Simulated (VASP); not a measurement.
# AlP (F-43m) in VASP: notebook

The runs below take AlP through phonons, with r2SCAN.

Program: VASP 6.6.1. These are calculated values, not measurements. Logs are shortened: lines on timing, memory, paths and dates and some standing lists are left out, and cuts for length are marked.

**1. The cell of the first run**

The structure is cubic, space group F-43m (No. 216). The conventional cell has a = 5.250 Å, b = 5.250 Å, c = 5.250 Å, α = 90.00°, β = 90.00°, γ = 90.00°. Within 3.0 Å of Al (site symmetry -43m) lie 4 P at 2.27 Å. P (site symmetry -43m) has 4 Al at 2.27 Å within 3.0 Å.

**2. Phonons, r2SCAN**

File INCAR:

```
SYSTEM = AlP
PREC = Accurate
ENCUT = 550
EDIFF = 1E-8
ISMEAR = 0
SIGMA = 0.01
LREAL = .FALSE.
LASPH = .TRUE.
NELM = 120
ALGO = Normal
ISIF = 2
LWAVE = .FALSE.
LCHARG = .TRUE.
METAGGA = R2SCAN
LMIXTAU = .TRUE.
NBANDS = 11
IBRION = 6
NFREE = 2
POTIM = 0.015
NSW = 1
GGA_COMPAT = .FALSE.
```

File KPOINTS:

```
regular mesh
0
G
  8 8 8
  0 0 0
```

File POSCAR:

```
AlP
1.0
    2.6248091993      2.6248091993      0.0000000000
   -2.6248091993      2.6248091993      0.0000000000
    0.0000000000      2.6248091993      2.6248091993
Al P
1 1
Direct
    0.0000000000      0.0000000000      0.0000000000
    0.7500000000      0.2500000000      0.5000000000
```

Potentials or basis: VASP PAW PBE potentials, release 64 (Al, P).

The run is started by

```console
> cat potpaw_PBE.64/Al/POTCAR potpaw_PBE.64/P/POTCAR > POTCAR
> mpirun -np 1 vasp_std > vasp.out
```

OUTCAR:

```text
SYSTEM = AlP
   PREC = Accurate
   ENCUT = 550
   EDIFF = 1E-8
   ISMEAR = 0
   LREAL = .FALSE.
   LASPH = .TRUE.
   NELM = 120
   ISIF = 2
   METAGGA = R2SCAN
   IBRION = 6
   NFREE = 2
   POTIM = 0.015
   NSW = 1

 ion  position               nearest neighbor table
   1  0.000  0.000  0.000-   2 2.27   2 2.27   2 2.27   2 2.27
   2  0.750  0.250  0.500-   1 2.27   1 2.27   1 2.27   1 2.27

  LATTYP: Found a face centered cubic cell.
 ALAT       =     5.2496183986

  Lattice vectors:

 A1 = (   0.0000000000,   2.6248091993,   2.6248091993)
 A2 = (   2.6248091993,   0.0000000000,   2.6248091993)
 A3 = (   2.6248091993,   2.6248091993,   0.0000000000)

Analysis of symmetry for initial positions (statically):
=====================================================================
 Subroutine PRICEL returns:
 Original cell was already a primitive cell.

 Routine SETGRP: Setting up the symmetry group for a
 face centered cubic supercell.

 Subroutine GETGRP returns: Found 24 space group operations
 (whereof 24 operations were pure point group operations)
 out of a pool of 48 trial point group operations.

The static configuration has the point symmetry T_d .

Analysis of symmetry for dynamics (positions and initial velocities):
=====================================================================
 Subroutine PRICEL returns:
 Original cell was already a primitive cell.

 Routine SETGRP: Setting up the symmetry group for a
 face centered cubic supercell.

 Subroutine GETGRP returns: Found 24 space group operations
 (whereof 24 operations were pure point group operations)
 out of a pool of 48 trial point group operations.

The dynamic configuration has the point symmetry T_d .

 Subroutine INISYM returns: Found 24 space group operations
 (whereof 24 operations are pure point group operations),
 and found     1 'primitive' translations

----------------------------------------------------------------------------------------

                                     Primitive cell

  volume of cell :      36.1679

  direct lattice vectors                    reciprocal lattice vectors
     2.624809199  2.624809199  0.000000000     0.190490036  0.190490036 -0.190490036
    -2.624809199  2.624809199  0.000000000    -0.190490036  0.190490036 -0.190490036
     0.000000000  2.624809199  2.624809199     0.000000000  0.000000000  0.380980073

  length of vectors
     3.712040768  3.712040768  3.712040768     0.329938421  0.329938421  0.380980073

  position of ions in fractional coordinates (direct lattice)
     0.000000000  0.000000000  0.000000000
     0.750000000  0.250000000  0.500000000

  ion indices of the primitive-cell ions
   primitive index   ion index
                 1           1
                 2           2

----------------------------------------------------------------------------------------

 KPOINTS: regular mesh

Automatic generation of k-mesh.
 Grid dimensions read from file:
 generate k-points for:    8    8    8

 Generating k-lattice:

  Cartesian coordinates                     Fractional coordinates (reciprocal lattice)
     0.023811255  0.023811255 -0.023811255     0.125000000  0.000000000  0.000000000
    -0.023811255  0.023811255 -0.023811255     0.000000000  0.125000000  0.000000000
     0.000000000  0.000000000  0.047622509     0.000000000  0.000000000  0.125000000

  Length of vectors
     0.041242303  0.041242303  0.047622509

  Shift w.r.t. Gamma in fractional coordinates (k-lattice)
     0.000000000  0.000000000  0.000000000

 Subroutine IBZKPT returns following result:
[... 53 lines left out ...]
   IBRION =      6    ionic relax: 0-MD 1-quasi-New 2-CG
   NFREE  =      2    steps in history (QN), initial steepest desc. (CG)
   ISIF   =      2    stress and relaxation
   ISYM   =      2    0-nonsym 1-usesym 2-fastsym
   POTIM  = 0.0150    time-step for ionic-motion
   TEBEG  =    0.0;   TEEND  =   0.0 temperature during run
   PSTRESS=    0.0 pullay stress
   NELECT =       8.0000    total number of electrons
   NUPDOWN=      -1.0000    fix difference up-down
   EMIN   =  10.00;   EMAX   =-10.00  energy-range for DOS
   EFERMI =   0.00;   METHOD = LEGACY
   ISMEAR =     0;   SIGMA  =   0.01  broadening in eV -4-tet -1-fermi 0-gaus
   EFERMI_NEDOS =   21; number of points for ismear=-14 and -15
   IALGO  =     38    algorithm
   IMIX   =      4    mixing-type and parameters
     AMIX     =   0.40;   BMIX     =  1.00
     AMIX_MAG =   1.60;   BMIX_MAG =  1.00
  volume/ion in A,a.u.               =      18.08       122.04
  Fermi-wavevector in a.u.,A,eV,Ry     =   0.990065  1.870952 13.336824  0.980229
  Thomas-Fermi vector in A             =   2.121709
   LORBIT       =      0    0 simple, 1 ext, 2 COOP (PROOUT), +10 PAW based schemes
   METAGGA = R2SCAN    functional components
   LHFCALC =     F    Hartree Fock is set to
   AEXX    =    0.0000 exact exchange contribution
   IVDW    =     0    specifies the selected vdW correction
   LEPSILON=     F    determine dielectric tensor
   LRPA    =     F    only Hartree local field effects (RPA)
 finite differences with symmetry
 non-spin polarized calculation
 Gauss-broadening in eV      SIGMA  =   0.01
  energy-cutoff  :      550.00
  volume of cell :       36.17
 maximum number of plane-waves:      1068
   NGX = 15   NGY = 15   NGZ = 15

--------------------------------------- Ionic step        1  -------------------------------------------

 number of electron       8.0000001 magnetization

 Free energy of the ion-electron system (eV)
  ---------------------------------------------------
  ext. energy  EPLUGINS =         0.00000000
  ---------------------------------------------------
  free energy    TOTEN  =       -17.01204415 eV

  energy without entropy =      -17.01204415  energy(sigma->0) =      -17.01204415

------------------------ aborting loop because EDIFF is reached ----------------------------------------

  FORCE on cell =-STRESS in cart. coord.  units (eV):
  Direction    XX          YY          ZZ          XY          YZ          ZX
  --------------------------------------------------------------------------------------
  -------------------------------------------------------------------------------------
  Total        3.2932893      3.2932893      3.2932893      0.0000000      0.0000000      0.0000000
  in kB      145.8872222    145.8872222    145.8872222      0.0000000      0.0000000      0.0000000
  external PRESSURE =     145.8872222 kB  Pullay stress =       0.0000000 kB
[... 131 lines left out ...]
--------------------------------------- Ionic step        5  -------------------------------------------

 number of electron       8.0000000 magnetization

 Free energy of the ion-electron system (eV)
  ---------------------------------------------------
  ext. energy  EPLUGINS =         0.00000000
  ---------------------------------------------------
  free energy    TOTEN  =       -17.01048301 eV

  energy without entropy =      -17.01048301  energy(sigma->0) =      -17.01048301

 E-fermi :   5.6516     XC(G=0): -10.1077

 val. band max:        5.5947260834   @ k =   0.0000   0.0000   0.0000
 cond. band min:       7.2110424979   @ k =   0.5000   0.5000   0.0000
 fundamental gap:      1.6163164145
 Fermi energy:         5.6516427044

 k-point     1 :       0.0000    0.0000    0.0000
  band No.  band energies     occupation
      1      -7.1779      2.00000
      2       5.5037      2.00000
      3       5.5499      2.00000
      4       5.5947      2.00000
      5      10.6593      0.00000
      6      10.6808      0.00000
      7      10.6962      0.00000
      8      10.7102      0.00000
      9      14.9818      0.00000
     10      14.9834      0.00000
     11      17.7133      0.00000
[... 309 lines left out ...]
 k-point    24 :       0.5000    0.2500    0.1250
  band No.  band energies     occupation
      1      -4.7290      2.00000
      2      -0.2505      2.00000
      3       2.6174      2.00000
      4       3.8478      2.00000
      5       9.9857      0.00000
      6      10.7969      0.00000
      7      13.3263      0.00000
      8      14.3289      0.00000
      9      15.8187      0.00000
     10      18.3549      0.00000
     11      20.0526      0.00000

 [... further k-points ...]
[... 5 lines left out ...]
  --------------------------------------------------------------------------------------
  -------------------------------------------------------------------------------------
  Total        3.2923282      3.2974075      3.2974075      0.0000000     -0.2121726      0.0000000
  in kB      145.8446470    146.0696519    146.0696519      0.0000000     -9.3988926      0.0000000
  external PRESSURE =     145.9946503 kB  Pullay stress =       0.0000000 kB
[... 17 lines left out ...]
  FREE ENERGIE OF THE ION-ELECTRON SYSTEM (eV)
  ---------------------------------------------------
  free  energy   TOTEN  =       -17.0104830135 eV

  energy  without entropy=      -17.0104830135  energy(sigma->0) =      -17.01048301

 INTERNAL STRAIN TENSORS FROM DISPLACED ATOMS
 ============================================

 INTERNAL STRAIN TENSOR FOR ION    1 for displacements in x,y,z  (eV/Angst):
          X           Y           Z          XY          YZ          ZX
  --------------------------------------------------------------------------------
  x    -0.00000    -0.00000    -0.00000     0.00000   -14.10493     0.00000
  y    -0.00000    -0.00000    -0.00000    -0.00000    -0.00000   -14.10493
  z    -0.00000    -0.00000    -0.00000   -14.10493    -0.00000     0.00000

 INTERNAL STRAIN TENSOR FOR ION    2 for displacements in x,y,z  (eV/Angst):
          X           Y           Z          XY          YZ          ZX
  --------------------------------------------------------------------------------
  x    -0.00000    -0.00000    -0.00000    -0.00000    14.14217     0.00000
  y     0.00000    -0.00000     0.00000     0.00000    -0.00000    14.14217
  z    -0.00000    -0.00000    -0.00000    14.14217     0.00000     0.00000

 Eigenvectors and eigenvalues of the dynamical matrix
 ----------------------------------------------------

   1 f  =   15.316454 THz    96.236119 2PiTHz  510.901912 cm-1    63.343735 meV
             X         Y         Z           dx          dy          dz
      0.000000  0.000000  0.000000     0.000000    0.729987    0.000000
      1.312405  3.937214  1.312405    -0.000000   -0.683461   -0.000000
[... 21 lines left out ...]
   6 f/i=    0.024076 THz     0.151272 2PiTHz    0.803079 cm-1     0.099569 meV
             X         Y         Z           dx          dy          dz
      0.000000  0.000000  0.000000     0.518106   -0.297582    0.331860
      1.312405  3.937214  1.312405     0.553375   -0.317839    0.354451

 ELASTIC MODULI CONTR FROM IONIC RELAXATION (kBar)
 Direction    XX          YY          ZZ          XY          YZ          ZX
 --------------------------------------------------------------------------------
 XX          -0.0000      0.0000     -0.0000      0.0000      0.0000     -0.0000
 YY           0.0000     -0.0000     -0.0000      0.0000     -0.0000     -0.0000
 ZZ          -0.0000     -0.0000     -0.0000     -0.0000     -0.0000     -0.0000
 XY           0.0000      0.0000     -0.0000   -638.2668     -0.0000     -0.0000
 YZ           0.0000     -0.0000     -0.0000     -0.0000   -638.2668     -0.0000
 ZX          -0.0000     -0.0000     -0.0000     -0.0000     -0.0000   -638.2668
 --------------------------------------------------------------------------------
```

It took 8 min on 1 thread of Intel Xeon 6975P-C (Granite Rapids), shared host; peak memory 0.21 GiB.

Results:

| Property | Result |
| --- | --- |
| Highest phonon frequency at Γ, LO-TO splitting left out | 511 cm⁻¹ |

Phonon frequencies in cm⁻¹ (negative: imaginary):
| q point | frequencies |
| --- | --- |
| (0.000, 0.000, 0.000) | -1 -1 -1 511 511 511 |

Caveat: the cell stands under pressure or tension, which shifts response properties; the PAW data sets were made with another functional, which shifts forces and pressure a little.

**3. Phonons, r2SCAN**

This run uses another cell than the first one, of 18.75 Å³/atom.

File INCAR:

```
SYSTEM = AlP
PREC = Accurate ; ENCUT = 550
EDIFF = 1E-8 ; ISMEAR = 0
SIGMA = 0.01 ; LREAL = .FALSE.
LASPH = .TRUE. ; NELM = 120
ALGO = Normal ; ISIF = 2
LWAVE = .FALSE. ; LCHARG = .FALSE.
METAGGA = R2SCAN ; LMIXTAU = .TRUE.
IBRION = 6 ; NFREE = 2
POTIM = 0.015 ; NSW = 1
GGA_COMPAT = .FALSE.
```

File KPOINTS:

```
Automatic mesh
0
G
  8 8 8
  0 0 0
```

File POSCAR:

```
AlP
1.0
    2.6567684954      2.6567684954      0.0000000000
   -2.6567684954      2.6567684954      0.0000000000
    0.0000000000      2.6567684954      2.6567684954
Al P
1 1
Direct
    0.0000000000      0.0000000000      0.0000000000
    0.7500000000      0.2500000000      0.5000000000
```

Potentials or basis: VASP PAW PBE potentials, release 64 (Al, P).

The run is started by

```console
> cat potpaw_PBE.64/Al/POTCAR potpaw_PBE.64/P/POTCAR > POTCAR
> mpirun -np 1 vasp_std > vasp.out
```

OUTCAR:

```text
SYSTEM = AlP
   PREC = Accurate
   ENCUT = 550
   EDIFF = 1E-8
   ISMEAR = 0
   LREAL = .FALSE.
   LASPH = .TRUE.
   NELM = 120
   ISIF = 2
   METAGGA = R2SCAN
   IBRION = 6
   NFREE = 2
   POTIM = 0.015
   NSW = 1

 ion  position               nearest neighbor table
   1  0.000  0.000  0.000-   2 2.30   2 2.30   2 2.30   2 2.30
   2  0.750  0.250  0.500-   1 2.30   1 2.30   1 2.30   1 2.30

[... 650 lines left out ...]
  x     0.00000     0.00000     0.00000     0.00000   -12.18015     0.00000
  y     0.00000     0.00000     0.00000    -0.00000     0.00000   -12.18015
  z     0.00000     0.00000     0.00000   -12.18015     0.00000     0.00000

 INTERNAL STRAIN TENSOR FOR ION    2 for displacements in x,y,z  (eV/Angst):
          X           Y           Z          XY          YZ          ZX
  --------------------------------------------------------------------------------
  x    -0.00000     0.00000     0.00000     0.00000    12.22546     0.00000
  y    -0.00000     0.00000    -0.00000     0.00000     0.00000    12.22546
  z     0.00000     0.00000    -0.00000    12.22546     0.00000     0.00000

 Eigenvectors and eigenvalues of the dynamical matrix
 ----------------------------------------------------

   1 f  =   14.668709 THz    92.166218 2PiTHz  489.295469 cm-1    60.664879 meV
             X         Y         Z           dx          dy          dz
      0.000000  0.000000  0.000000     0.389135    0.617113    0.000000
      1.328384  3.985153  1.328384    -0.364792   -0.578509    0.000000
[... 21 lines left out ...]
   6 f/i=    0.032269 THz     0.202749 2PiTHz    1.076364 cm-1     0.133452 meV
             X         Y         Z           dx          dy          dz
      0.000000  0.000000  0.000000     0.683894    0.001404    0.005723
      1.328384  3.985153  1.328384     0.729530    0.001498    0.006105

 ELASTIC MODULI CONTR FROM IONIC RELAXATION (kBar)
 Direction    XX          YY          ZZ          XY          YZ          ZX
 --------------------------------------------------------------------------------
 XX          -0.0000     -0.0000     -0.0000      0.0000      0.0000      0.0000
 YY          -0.0000     -0.0000     -0.0000      0.0000      0.0000      0.0000
 ZZ          -0.0000     -0.0000     -0.0000      0.0000      0.0000      0.0000
 XY           0.0000      0.0000      0.0000   -500.9124      0.0000     -0.0000
 YZ           0.0000      0.0000      0.0000      0.0000   -500.9124      0.0000
 ZX           0.0000      0.0000      0.0000     -0.0000      0.0000   -500.9124
 --------------------------------------------------------------------------------
```

stdout:

```text
POSCAR found type information on POSCAR AlP
 POSCAR found :  2 types and       2 ions
 scaLAPACK will be used
 -----------------------------------------------------------------------------
|                                                                             |
|                                                                             |
|     You enforced a specific xc type in the INCAR file but a different       |
|     I HOPE YOU KNOW WHAT YOU ARE DOING!                                     |
|                                                                             |
 -----------------------------------------------------------------------------

 LDA part: xc-table for (None), standard interpolation
 POSCAR, INCAR and KPOINTS ok, starting setup
 FFT: planning ... GRIDC
 FFT: planning ... GRID_SOFT
 FFT: planning ... GRID
 WAVECAR not read
 entering main loop
 Found     2 degrees of freedom:
 Finite differences POTIM= 0.01500 DOF=   2
 bond charge predicted
 Finite differences progress:
 bond charge predicted
 Finite differences progress:
 bond charge predicted
 Finite differences progress:
 bond charge predicted
 Finite differences progress:
```

Wall time 7.9 min (1 thread of Intel Xeon 6975P-C (Granite Rapids), shared host); peak memory 0.21 GiB.

Results:

```yaml
Highest_phonon_frequency_at_Γ_LO-TO_splitting_left_out: 489 cm⁻¹
```

Phonon frequencies in cm⁻¹ (negative: imaginary):
```csv
q point,frequencies
"(0.000, 0.000, 0.000)",-1 -1 -1 489 489 489
```

Caveat: the cell stands under pressure or tension, which shifts response properties; the PAW data sets were made with another functional, which shifts forces and pressure a little.

[end of part 1 of 3]
